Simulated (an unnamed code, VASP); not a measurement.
TePb: VASP beside the unnamed code

INCAR

```
SYSTEM = TePb
  PREC = Accurate
  ENCUT = 500
  EDIFF = 1E-6
  ISMEAR = 0
  SIGMA = 0.01
  LREAL = .FALSE.
  LASPH = .TRUE.
  NELM = 120
  ALGO = Normal
  ISIF = 2
  LWAVE = .FALSE.
  LCHARG = .FALSE.
  GGA = PS
  NBANDS = 17
  GGA_COMPAT = .FALSE.
```

Contents of KPOINTS:

```
regular mesh
0
G
  4 4 4
  0 0 0
```

The input POSCAR:

```
TePb
1.0
    0.0000000000      3.2678368418      3.2678368418
    3.2678368418      0.0000000000      3.2678368418
    3.2678368418      3.2678368418      0.0000000000
Pb Te
1 1
Direct
    0.0000000000      0.0000000000      0.0000000000
    0.5000000000      0.5000000000      0.5000000000
```

Input for the unnamed code:

```yaml
crystal:
  lattice:
    - [0.0, 3.2678368418, 3.2678368418]
    - [3.2678368418, 0.0, 3.2678368418]
    - [3.2678368418, 3.2678368418, 0.0]
  atoms:
    - { symbol: Pb, position: [0.0, 0.0, 0.0] }
    - { symbol: Te, position: [0.5, 0.5, 0.5] }
kpoints:
  mp_grid: { grid: [4, 4, 4] }
hamiltonian:
  xc: pbesol
scf:
  occupations: { method: fixed }
output:
  optics:
    e_range: [0, 20]
    de: 0.1
    sigma: 0.05
    scissors: 1.0
    scheme: gaussian
    bands: scf
```

Alike in both runs: task single point; functional PBEsol; k mesh 4 × 4 × 4; no spin polarisation.

```csv
,VASP,unnamed code
version,VASP 6.6.1,unnamed code
potentials or method,"VASP PAW PBE potentials, release 64 (Pb_d, Te)","plane waves, PAW"
plane-wave cutoff (eV),500,420
occupations,"gaussian, width 0.01 eV",fixed
valence electrons in the cell,20,30
```

The unnamed code gave:

- gap on the k mesh at the Fermi level (eV): 0.73

Question: Estimate VASP's values.

Answer: gap on the k mesh at the Fermi level (eV): 0.74.

VASP's potentials were made for PBE, not for PBEsol. VASP's potentials hold 20 valence electrons a cell and the unnamed code's 30, so a difference there can come from the potentials and not from the codes.

Neither program's run includes spin-orbit coupling.

How long it took:

- unnamed code: 3 s of wall time on 4 threads of an Arm Neoverse V2, started by `dft run input.yaml --threads 4 --pin off --max-ram 3686MiB --backend cpu --events-out ev --progress --plain --runs-dir out`.

Each time is that of a single run on a host shared with other jobs, which can slow it. A run may also have computed things that aren't shown. The unnamed code was a development build. These times show the scale of the cost.
